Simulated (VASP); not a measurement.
# WS2 (R3m) in VASP: a series of runs, part 2 of 2

VASP 6.6.1. Earlier steps stand in the parts before.

## 3. Single point, PBEsol

Input file INCAR:

```
SYSTEM = WS2
  ALGO = Normal
  EDIFF = 1E-7
  ENCUT = 520
  GGA = PS
  ISIF = 2
  ISMEAR = 0
  LASPH = .True.
  LCHARG = .False.
  LREAL = .False.
  LWAVE = .False.
  NBANDS = 49
  NELM = 60
  PREC = Accurate
  SIGMA = 0.02
```

Input file KPOINTS:

```
k-points
0
Gamma
  12 12 2
  0 0 0
```

Input file POSCAR:

```
WS2
1.0
    3.2416969492      0.0000000000      0.0000000000
   -1.6208484746      2.8073919094      0.0000000000
    0.0000000000      0.0000000000     19.7295973081
W S
3 6
Direct
    0.6666666667      0.3333333333      0.3326571800
    0.3333333333      0.6666666667      0.6659905133
    0.0000000000      0.0000000000      0.9993238467
    0.3333333333      0.6666666667      0.2548864016
    0.6666666667      0.3333333333      0.0770897517
    0.0000000000      0.0000000000      0.5882197349
    0.3333333333      0.6666666667      0.4104230850
    0.6666666667      0.3333333333      0.9215530683
    0.0000000000      0.0000000000      0.7437564184
```

Potentials or basis: VASP PAW PBE potentials, release 64 (W_sv, S).

Launch:

```console
$ cat potpaw_PBE.64/W_sv/POTCAR potpaw_PBE.64/S/POTCAR > POTCAR
$ mpirun -np 1 vasp_std > vasp.out
```

OUTCAR:

```text
SYSTEM = WS2
   EDIFF = 1E-7
   ENCUT = 520
   GGA = PS
   ISIF = 2
   ISMEAR = 0
   LASPH = .True.
   LREAL = .False.
   NELM = 60
   PREC = Accurate

 ion  position               nearest neighbor table
   1  0.667  0.333  0.333-   7 2.42   7 2.42   7 2.42   4 2.42   4 2.42   4 2.42
   2  0.333  0.667  0.666-   9 2.42   9 2.42   9 2.42   6 2.42   6 2.42   6 2.42
   3  0.000  0.000  0.999-   5 2.42   5 2.42   5 2.42   8 2.42   8 2.42   8 2.42
   4  0.333  0.667  0.255-   1 2.42   1 2.42   1 2.42
   5  0.667  0.333  0.077-   3 2.42   3 2.42   3 2.42
   6  0.000  0.000  0.588-   2 2.42   2 2.42   2 2.42
   7  0.333  0.667  0.410-   1 2.42   1 2.42   1 2.42
   8  0.667  0.333  0.922-   3 2.42   3 2.42   3 2.42
   9  0.000  0.000  0.744-   2 2.42   2 2.42   2 2.42

  LATTYP: Found a hexagonal cell.
 ALAT       =     3.2416969492
 C/A-ratio  =     6.0861942425

  Lattice vectors:

 A1 = (   3.2416969492,   0.0000000000,   0.0000000000)
 A2 = (  -1.6208484746,   2.8073919094,   0.0000000000)
 A3 = (   0.0000000000,   0.0000000000,  19.7295973081)

[... 197 lines left out ...]

 E-fermi :   6.2318     XC(G=0): -10.3510

 val. band max:        6.0087482954   @ k =   0.0000   0.0000   0.5000
 cond. band min:       6.8610845748   @ k =   0.3333   0.3333   0.5000
 fundamental gap:      0.8523362795
 Fermi energy:         6.2317823862

 k-point     1 :       0.0000    0.0000    0.0000
  band No.  band energies     occupation
      1     -68.6654      2.00000
      2     -68.6654      2.00000
      3     -68.6654      2.00000
      4     -32.8712      2.00000
      5     -32.8712      2.00000
      6     -32.8712      2.00000
[... 1237 lines left out ...]
     48       9.0943      0.00000
     49       9.6988      0.00000

 [... further k-points ...]
[... 5 lines left out ...]
  --------------------------------------------------------------------------------------
  -------------------------------------------------------------------------------------
  Total       -8.4808322     -8.4808322     -0.3293549     -0.0000000      0.0000000      0.0000000
  in kB      -75.6755133    -75.6755133     -2.9388746     -0.0000000      0.0000000      0.0000000
  external PRESSURE =     -51.4299671 kB  Pullay stress =       0.0000000 kB

 VOLUME and BASIS-vectors are now :
 -----------------------------------------------------------------------------
  energy-cutoff  :      520.00
  volume of cell :      179.55
      direct lattice vectors                 reciprocal lattice vectors
     3.241696949  0.000000000  0.000000000     0.308480409  0.178101247  0.000000000
    -1.620848475  2.807391909  0.000000000     0.000000000  0.356202494  0.000000000
     0.000000000  0.000000000 19.729597308     0.000000000  0.000000000  0.050685272

 POSITION                                       TOTAL-FORCE (eV/Angst)
 -----------------------------------------------------------------------------------
      1.62085      0.93580      6.56319        -0.000000      0.000000     -0.000117
     -0.00000      1.87159     13.13972        -0.000000      0.000000     -0.000117
      0.00000      0.00000     19.71626        -0.000000      0.000000     -0.000117
     -0.00000      1.87159      5.02881         0.000000      0.000000     -0.019512
      1.62085      0.93580      1.52095        -0.000000     -0.000000      0.019629
      0.00000      0.00000     11.60534         0.000000      0.000000     -0.019512
     -0.00000      1.87159      8.09748         0.000000     -0.000000      0.019629
      1.62085      0.93580     18.18187         0.000000      0.000000     -0.019512
      0.00000      0.00000     14.67401        -0.000000      0.000000      0.019629
 -----------------------------------------------------------------------------------
    total drift:                                0.000000      0.000000      0.000255

  FREE ENERGIE OF THE ION-ELECTRON SYSTEM (eV)
  ---------------------------------------------------
  free  energy   TOTEN  =       -75.5617378684 eV

  energy  without entropy=      -75.5617378684  energy(sigma->0) =      -75.56173787
```

Wall time 3.7 min (1 thread of Intel Xeon 6975P-C (Granite Rapids), shared host); peak memory 0.42 GiB.

What came out:

| Property | Result |
| --- | --- |
| Free energy | -75.5617 eV |
| Pressure | -5.1 GPa |
| Largest force | 0.020 eV/Å |
| Band gap on the k mesh | 0.85 eV |

Forces in eV/Å, atoms in the order of the input:
```
W    0.000  0.000  0.000
W    0.000  0.000  0.000
W    0.000  0.000  0.000
S    0.000  0.000 -0.020
S    0.000  0.000  0.020
S    0.000  0.000 -0.020
S    0.000  0.000  0.020
S    0.000  0.000 -0.020
S    0.000  0.000  0.020
```

Caveat: the stress differs along the axes, from -8 to -0 GPa; the PAW data sets were made with another functional, which shifts forces and pressure a little; spin-orbit coupling is left out, which moves the levels of the heavy elements; this functional lacks dispersion, which binds layers or chains, so the pressure and a relaxed spacing across them are unreliable.

## 4. Single point, PBEsol

This run uses another cell than the first one, of 18.26 Å³/atom.

Input file INCAR:

```
SYSTEM = WS2
PREC = Accurate
ENCUT = 500
EDIFF = 1E-6
ISMEAR = 0
SIGMA = 0.02
LREAL = .False.
LASPH = .True.
NELM = 120
ALGO = Normal
ISIF = 2
LWAVE = .False.
LCHARG = .False.
GGA = PS
NBANDS = 49
GGA_COMPAT = .False.
```

Input file KPOINTS:

```
Automatic mesh
0
Gamma
  6 6 4
  0 0 0
```

Input file POSCAR:

```
WS2
1.0
    0.0000000000     -5.4512464283      0.0000000000
    4.7209178892     -2.7256232142      0.0000000000
    0.0000000000     -1.8170821428      6.3849829140
W S
3 6
Direct
    0.6659949038      0.6666666667      0.0020152886
    0.3326615705      0.3333333333      0.0020152886
    0.9993282371      1.0000000000      0.0020152886
    0.2508537500      0.6666666667      0.2474387499
    0.9175204167      0.3333333333      0.2474387499
    0.5841870834      0.0000000000      0.2474387499
    0.4144513461      0.6666666667      0.7566459616
    0.0811180128      0.3333333333      0.7566459616
    0.7477846795      0.0000000000      0.7566459616
```

Launch:

```console
$ cat potpaw_PBE.64/W_sv/POTCAR potpaw_PBE.64/S/POTCAR > POTCAR
$ mpirun -np 1 vasp_std > vasp.out
```

It took 6.9 min on 1 thread of Oxide Virtual Turin-like, shared host; peak memory 0.38 GiB.

Results (log left out):

| Property | Result |
| --- | --- |
| Free energy | -75.8198 eV |
| Pressure | 0.1 GPa |
| Largest force | 0.022 eV/Å |
| Band gap on the k mesh | 1.17 eV |

Forces on the atoms (eV/Å):
```
W    0.000  0.000  0.000
W    0.000  0.000  0.000
W    0.000  0.000  0.000
S    0.000  0.000  0.022
S    0.000  0.000  0.022
S    0.000  0.000  0.022
S    0.000  0.000 -0.022
S    0.000  0.000 -0.022
S    0.000  0.000 -0.022
```

Levels at points of the mesh, in eV from the valence-band top:
```csv
k point,band 36,band 37,band 38,band 39,band 40,band 41,band 42,band 43
"(0.00, 0.00, 0.00)",-1.68,-1.11,-0.51,-0.51,1.43,1.43,2.44,2.44
"(0.50, 0.00, 0.00)",-1.64,-1.56,-1.40,-1.40,1.36,1.36,2.29,2.29
"(0.00, 0.50, 0.00)",-1.65,-1.42,-1.41,-1.41,1.17,1.17,2.32,2.32
"(0.00, 0.00, 0.50)",-2.07,-0.51,-0.51,0.00,1.43,1.43,2.50,2.50
"(0.50, 0.00, 0.50)",-1.77,-1.42,-1.40,-1.40,1.67,1.67,2.31,2.31
"(0.00, 0.50, 0.50)",-1.64,-1.56,-1.41,-1.41,1.80,1.80,2.40,2.40
```

Caveat: the PAW data sets were made with another functional, which shifts forces and pressure a little; spin-orbit coupling is left out, which moves the levels of the heavy elements; this functional lacks dispersion, which binds layers or chains, so the pressure and a relaxed spacing across them are unreliable. A k mesh can miss the band edges.
